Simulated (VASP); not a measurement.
# FePb: single point with PBE

The system is FePb.

```
CELL_PARAMETERS angstrom
3.26096 0.00000 0.00000
0.00000 3.26096 0.00000
0.00000 0.00000 3.26096
ATOMIC_POSITIONS crystal
Fe 0.00000 0.00000 0.00000
Pb 0.50000 0.50000 0.50000
```

```json
{
  "Program": "VASP 6.6.1",
  "Task": "single point",
  "Functional": "PBE",
  "Potentials or basis": "VASP PAW PBE potentials, release 64 (Fe, Pb_d)",
  "Cutoff": "520 eV",
  "k mesh": "12 × 12 × 12",
  "Occupations": "gaussian, width 0.1 eV",
  "Spin": "no spin polarisation"
}
```

| Quantity | Value |
| --- | --- |
| Pressure | -0.1 GPa |
| Band gap on the k mesh | zero (bands 11 and 12 overlap by 0.22 eV) |

Levels at points of the mesh, in eV from the Fermi level:
```
           k point  band 7  band 8  band 9  band 10  band 11  band 12  band 13  band 14  band 15  band 16
(0.00, 0.00, 0.00)   -1.52   -1.52   -0.26    -0.26    -0.26     2.88     2.88     2.88     6.25     9.48
(0.50, 0.00, 0.00)   -6.40   -1.53   -1.24    -1.24    -0.34     0.22     7.54     7.54     8.68    10.04
(0.50, 0.50, 0.00)   -3.60   -3.60   -1.59    -0.56    -0.56     0.10     0.70     2.15     8.35    10.40
(0.50, 0.50, 0.50)   -3.51   -3.51   -3.51     0.13     0.13     3.14     3.14     3.14     3.20     3.20
```

Run time: 21 s on 1 thread of Intel(R) Xeon(R) Platinum 8488C (Sapphire Rapids), with other jobs on the host, peak memory 0.18 GiB.

Caveat: spin-orbit coupling is left out, which moves the levels of the heavy elements; the run has no spin polarisation. Spin polarisation is off, so any magnetic state and its effect on volume and gap are missing.
